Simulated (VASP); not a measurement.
# SiGe (P1) in VASP: single point with PBE

Aim: the single point of SiGe with PBE.

Program: VASP 6.6.1. These are calculated values, not measurements. Logs are shortened: lines on timing, memory, paths and dates and some standing lists are left out, and cuts for length are marked.

## Step 1: The cell of the first run

The typed cell holds 24 atoms: a = 7.930 Å, b = 7.930 Å, c = 9.685 Å, α = 90.01°, β = 90.00°, γ = 119.97°.

## Step 2: Single point, PBE

The input, INCAR:

```
ALGO = Normal
EDIFF = 1E-6
ENCUT = 520
GGA = PE
ISIF = 2
ISMEAR = 0
ISYM = 0
LASPH = T
LCHARG = T
LELF = T
LREAL = Auto
LVHAR = T
LWAVE = F
NBANDS = 126
NELM = 60
PREC = Accurate
SIGMA = 0.1
```

The input, KPOINTS:

```
k-points
0
Gamma
  3 3 2
```

The input, POSCAR:

```
SiGe
1.0
   -5.6080674610     -5.6065970095      0.0016178473
   -0.0012883104      5.6062655871      5.6086028421
   -5.5912749152      5.5912551259     -5.5924659693
Si Ge
12 12
Direct
    0.6657830566      0.3339014090      0.3309083299
    0.1670878959      0.3339883664      0.3286144173
    0.4949877850      0.4965874427      0.0029720015
    0.0038275172      0.5017136897      0.0068437114
    0.1664293989      0.8328948617      0.3308149390
    0.3356617055      0.1719452580      0.9175609224
    0.6651733686      0.3335247639      0.5766160109
    0.4966962732      0.4943988718      0.2481208210
    0.9997860426      0.4998301005      0.2518917176
    0.3301929396      0.6617997939      0.9242516717
    0.4966488527      0.0027265665      0.2528220951
    0.0048158517      0.0022311262      0.2525575107
    0.4939460134      0.9989361196      0.0030948319
    0.0047614145      0.0025007988      0.0021736358
    0.8310829879      0.1712084830      0.6641577711
    0.3379833190      0.1698149706      0.6672333258
    0.8305463782      0.6603731634      0.6662381948
    0.3314761136      0.6649637999      0.6735182705
    0.6650201391      0.8322757349      0.3282420087
    0.8345417604      0.1722016322      0.9199698249
    0.1673596080      0.3342621474      0.5784448941
    0.8307164416      0.6602656936      0.9218889961
    0.6650313835      0.8323445567      0.5840535498
    0.1670052724      0.8329038482      0.5811028062
```

Potentials or basis: VASP PAW PBE potentials, release 64 (Si, Ge_d).

Launch:

```bash
$ cat potpaw_PBE.64/Si/POTCAR potpaw_PBE.64/Ge_d/POTCAR > POTCAR
$ mpirun -np 1 vasp_std > vasp.out
```

OUTCAR:

```text
EDIFF = 1E-6
   ENCUT = 520
   GGA = PE
   ISIF = 2
   ISMEAR = 0
   ISYM = 0
   LASPH = T
   LREAL = Auto
   NELM = 60
   PREC = Accurate

 ion  position               nearest neighbor table
   1  0.666  0.334  0.331-   7 2.38  11 2.40   8 2.40   9 2.42
   2  0.167  0.334  0.329-   8 2.40  12 2.40   9 2.41  21 2.42
   3  0.495  0.497  0.003-   8 2.37   6 2.38  10 2.39  22 2.44
   4  0.004  0.502  0.007-   9 2.37  10 2.38  20 2.42  22 2.42
   5  0.166  0.833  0.331-  11 2.39  12 2.40   9 2.41  24 2.42
   6  0.336  0.172  0.918-   3 2.38  14 2.42  13 2.42  16 2.42
[... 16 lines left out ...]
  23  0.665  0.832  0.584-  18 2.45  17 2.45  15 2.45  19 2.48
  24  0.167  0.833  0.581-   5 2.42  18 2.45  17 2.45  16 2.46

IMPORTANT INFORMATION: All symmetrisations will be switched off!
NOSYMM: (Re-)initialisation of all symmetry stuff for point group C_1.

----------------------------------------------------------------------------------------

                                     Primitive cell

  volume of cell :     527.6027

  direct lattice vectors                    reciprocal lattice vectors
    -5.608067461 -5.606597009  0.001617847    -0.118862120 -0.059450878  0.059398800
    -0.001288310  5.606265587  5.608602842    -0.059411477  0.059461353  0.118847303
    -5.591274915  5.591255126 -5.592465969    -0.059617292  0.059615729 -0.059604579

  length of vectors
     7.929965529  7.930109793  9.685048512     0.145570697  0.145568051  0.103251937

  position of ions in fractional coordinates (direct lattice)
     0.665783057  0.333901409  0.330908330
     0.167087896  0.333988366  0.328614417
     0.494987785  0.496587443  0.002972001
     0.003827517  0.501713690  0.006843711
     0.166429399  0.832894862  0.330814939
     0.335661706  0.171945258  0.917560922
[... 16 lines left out ...]
     0.665031384  0.832344557  0.584053550
     0.167005272  0.832903848  0.581102806

  ion indices of the primitive-cell ions
   primitive index   ion index
                 1           1
                 2           2
                 3           3
                 4           4
                 5           5
                 6           6
[... 16 lines left out ...]
                23          23
                24          24

----------------------------------------------------------------------------------------

 KPOINTS: k-points

Automatic generation of k-mesh.
 Grid dimensions read from file:
 generate k-points for:    3    3    2

 Generating k-lattice:

  Cartesian coordinates                     Fractional coordinates (reciprocal lattice)
    -0.039620707 -0.019816959  0.019799600     0.333333333  0.000000000 -0.000000000
    -0.019803826  0.019820451  0.039615768     0.000000000  0.333333333  0.000000000
    -0.029808646  0.029807864 -0.029802290    -0.000000000  0.000000000  0.500000000

  Length of vectors
     0.048523566  0.048522684  0.051625969

  Shift w.r.t. Gamma in fractional coordinates (k-lattice)
     0.000000000  0.000000000  0.000000000

 -----------------------------------------------------------------------------
|                                                                             |
|           W    W    AA    RRRRR   N    N  II  N    N   GGGG   !!!           |
|           W    W   A  A   R    R  NN   N  II  NN   N  G    G  !!!           |
|           W    W  A    A  R    R  N N  N  II  N N  N  G       !!!           |
|           W WW W  AAAAAA  RRRRR   N  N N  II  N  N N  G  GGG   !            |
|           WW  WW  A    A  R   R   N   NN  II  N   NN  G    G                |
|           W    W  A    A  R    R  N    N  II  N    N   GGGG   !!!           |
|                                                                             |
|     Your reciprocal lattice and k-lattice belong to different lattice       |
|     classes:                                                                |
|                                                                             |
|        The reciprocal lattice is base-centered monoclinic,                  |
|        whereas your k-lattice is triclinic.                                 |
|                                                                             |
|     Results are often still useful ...                                      |
|                                                                             |
 -----------------------------------------------------------------------------

 Subroutine IBZKPT returns following result:
 ===========================================

 Found     10 irreducible k-points:

 Following reciprocal coordinates:
            Coordinates               Weight
  0.000000  0.000000  0.000000      1.000000
  0.333333  0.000000 -0.000000      2.000000
 -0.000000 -0.333333  0.000000      2.000000
  0.333333  0.333333  0.000000      2.000000
 -0.333333  0.333333 -0.000000      2.000000
  0.000000 -0.000000  0.500000      1.000000
  0.333333  0.000000  0.500000      2.000000
  0.000000 -0.333333  0.500000      2.000000
  0.333333  0.333333  0.500000      2.000000
 -0.333333  0.333333  0.500000      2.000000
   k-points           NKPTS =     10   k-points in BZ     NKDIM =     10   number of bands    NBANDS=    126
   number of dos      NEDOS =    301   number of ions     NIONS =     24
   total plane-waves  NPLWV = 259200
   dimension x,y,z NGX =    60 NGY =   60 NGZ =   72
   dimension x,y,z NGXF=   120 NGYF=  120 NGZF=  144
   ions per type =              12  12
   NGX,Y,Z   is equivalent  to a cutoff of  12.58, 12.58, 12.36 a.u.
   NGXF,Y,Z  is equivalent  to a cutoff of  25.16, 25.16, 24.72 a.u.
 SYSTEM =  unknown system
   PREC   = accura    normal or accurate (medium, high low for compatibility)
   ISTART =      0    job   : 0-new  1-cont  2-samecut
   ICHARG =      2    charge: 1-file 2-atom 10-const
   ISPIN  =      1    spin polarized calculation?
   LNONCOLLINEAR =      F non collinear calculations
   LSORBIT =      F    spin-orbit coupling
   LASPH  =      T    aspherical Exc in radial PAW
   ENCUT  =  520.0 eV  38.22 Ry    6.18 a.u.  14.74 14.74 18.01*2*pi/ulx,y,z
   NELM   =     60;   NELMIN=  2; NELMDL= -5     # of ELM steps
   EDIFF  = 0.1E-05   stopping-criterion for ELM
   LREAL  =      T    real-space projection
   EDIFFG = 0.1E-04   stopping-criterion for IOM
   NSW    =      0    number of steps for IOM
   IBRION =     -1    ionic relax: 0-MD 1-quasi-New 2-CG
   NFREE  =      0    steps in history (QN), initial steepest desc. (CG)
   ISIF   =      2    stress and relaxation
   ISYM   =      0    0-nonsym 1-usesym 2-fastsym
   POTIM  = 0.5000    time-step for ionic-motion
   TEBEG  =    0.0;   TEEND  =   0.0 temperature during run
   PSTRESS=    0.0 pullay stress
   NELECT =     216.0000    total number of electrons
   NUPDOWN=      -1.0000    fix difference up-down
   EMIN   =  10.00;   EMAX   =-10.00  energy-range for DOS
   EFERMI =   0.00;   METHOD = LEGACY
   ISMEAR =     0;   SIGMA  =   0.10  broadening in eV -4-tet -1-fermi 0-gaus
   EFERMI_NEDOS =   21; number of points for ismear=-14 and -15
   IALGO  =     38    algorithm
   IMIX   =      4    mixing-type and parameters
     AMIX     =   0.40;   BMIX     =  1.00
     AMIX_MAG =   1.60;   BMIX_MAG =  1.00
  volume/ion in A,a.u.               =      21.98       148.35
  Fermi-wavevector in a.u.,A,eV,Ry     =   1.215599  2.297149 20.105076  1.477681
  Thomas-Fermi vector in A             =   2.350981
   LORBIT       =      0    0 simple, 1 ext, 2 COOP (PROOUT), +10 PAW based schemes
   GGA     = PE    functional components
   LHFCALC =     F    Hartree Fock is set to
   AEXX    =    0.0000 exact exchange contribution
   IVDW    =     0    specifies the selected vdW correction
   LEPSILON=     F    determine dielectric tensor
   LRPA    =     F    only Hartree local field effects (RPA)
 non-spin polarized calculation
 Gauss-broadening in eV      SIGMA  =   0.10
  energy-cutoff  :      520.00
  volume of cell :      527.60
 maximum number of plane-waves:     14238
   NGX = 29   NGY = 29   NGZ = 37

 number of electron     216.0000018 magnetization

 Free energy of the ion-electron system (eV)
  ---------------------------------------------------
  ext. energy  EPLUGINS =         0.00000000
  ---------------------------------------------------
  free energy    TOTEN  =      -118.70294277 eV

  energy without entropy =     -118.70292026  energy(sigma->0) =     -118.70293151

 E-fermi :   5.3818     XC(G=0):  -9.5549

 val. band max:        5.1345713037   @ k =   0.0000   0.0000   0.0000
 cond. band min:       5.6252267254   @ k =   0.0000  -0.0000   0.5000
 fundamental gap:      0.4906554217
 Fermi energy:         5.3817584042

 k-point     1 :       0.0000    0.0000    0.0000
  band No.  band energies     occupation
      1     -19.4293      2.00000
      2     -19.4213      2.00000
      3     -19.4162      2.00000
      4     -19.4109      2.00000
      5     -19.4079      2.00000
      6     -19.4062      2.00000
[... 112 lines left out ...]
    119       6.8064      0.00000
    120       6.8957      0.00000

 k-point     2 :       0.3333    0.0000   -0.0000
  band No.  band energies     occupation
      1     -19.4294      2.00000
      2     -19.4225      2.00000
      3     -19.4207      2.00000
      4     -19.4176      2.00000
      5     -19.4113      2.00000
      6     -19.4046      2.00000
[... 980 lines left out ...]
      3     -19.4189      2.00000
      4     -19.4165      2.00000
      5     -19.4103      2.00000
      6     -19.4064      2.00000
[... 112 lines left out ...]
    119       7.5318      0.00000
    120       7.7826      0.00000
 [bands above 120 left out]

------------------------ aborting loop because EDIFF is reached ----------------------------------------

  FORCE on cell =-STRESS in cart. coord.  units (eV):
  Direction    XX          YY          ZZ          XY          YZ          ZX
  --------------------------------------------------------------------------------------
  -------------------------------------------------------------------------------------
  Total       -0.3978160     -0.2936096     -0.3996366      0.1381445      0.1392193      0.1013054
  in kB       -1.2080525     -0.8916077     -1.2135810      0.4195049      0.4227688      0.3076352
  external PRESSURE =      -1.1044137 kB  Pullay stress =       0.0000000 kB

 VOLUME and BASIS-vectors are now :
 -----------------------------------------------------------------------------
  energy-cutoff  :      520.00
  volume of cell :      527.60
      direct lattice vectors                 reciprocal lattice vectors
    -5.608067461 -5.606597009  0.001617847    -0.118862120 -0.059450878  0.059398800
    -0.001288310  5.606265587  5.608602842    -0.059411477  0.059461353  0.118847303
    -5.591274915  5.591255126 -5.592465969    -0.059617292  0.059615729 -0.059604579

 POSITION                                       TOTAL-FORCE (eV/Angst)
 -----------------------------------------------------------------------------------
     -5.58439     -0.01064      0.02320        -0.021546     -0.004368     -0.023794
     -2.77484      2.77300      0.03571        -0.019112     -0.002033     -0.017614
     -2.79318      0.02542      2.76934        -0.014847     -0.001443     -0.020600
     -0.06038      2.82955      2.77565        -0.012223      0.005309     -0.012579
     -2.78410      5.58600      2.82157        -0.017089     -0.003703     -0.017544
     -7.01297      4.21237     -4.16651         0.012064     -0.006358      0.009231
[... 16 lines left out ...]
     -6.99622      4.20337      1.40307         0.008134      0.002132      0.004109
     -4.18676      6.98224      1.42190         0.012185     -0.001394      0.013132
 -----------------------------------------------------------------------------------
    total drift:                               -0.001642     -0.000360      0.000482

  FREE ENERGIE OF THE ION-ELECTRON SYSTEM (eV)
  ---------------------------------------------------
  free  energy   TOTEN  =      -118.7029427726 eV

  energy  without entropy=     -118.7029202573  energy(sigma->0) =     -118.70293151
```

Run time: 13 min. Hardware: 1 thread of Intel Xeon Platinum 8488C (Sapphire Rapids), shared host; peak memory 0.79 GiB.

Results:

- Free energy: -118.7029 eV
- Pressure: -0.1 GPa
- Largest force: 0.035 eV/Å
- Band gap on the k mesh: 0.49 eV (least direct gap 0.55 eV)

Forces in eV/Å, atoms in the order of the input:
```
Si  -0.022 -0.004 -0.024
Si  -0.019 -0.002 -0.018
Si  -0.015 -0.001 -0.021
Si  -0.012  0.005 -0.013
Si  -0.017 -0.004 -0.018
Si   0.012 -0.006  0.009
Si   0.009 -0.003  0.013
Si   0.021  0.005  0.020
Si   0.024  0.002  0.026
Si   0.020  0.004  0.011
Si   0.013 -0.002  0.011
Si   0.016  0.011  0.018
Ge  -0.014 -0.005 -0.016
Ge  -0.017  0.000 -0.007
Ge  -0.007 -0.007 -0.008
Ge  -0.015  0.003 -0.006
Ge  -0.003 -0.001 -0.008
Ge  -0.011  0.007 -0.013
Ge  -0.011 -0.008 -0.011
Ge   0.001  0.001  0.013
Ge   0.012 -0.005  0.013
Ge   0.014  0.010  0.009
Ge   0.008  0.002  0.004
Ge   0.012 -0.001  0.013
```

Levels at points of the mesh, in eV from the valence-band top:
| k point | band 106 | band 107 | band 108 | band 109 | band 110 | band 111 |
| --- | --- | --- | --- | --- | --- | --- |
| (0.00, 0.00, 0.00) | -0.05 | -0.01 | 0.00 | 0.55 | 0.56 | 0.61 |
| (0.00, 0.00, 0.50) | -0.63 | -0.35 | -0.35 | 0.49 | 0.52 | 0.60 |

Caveat: an odd mesh through Γ misses points on the zone boundary, where band edges can lie.
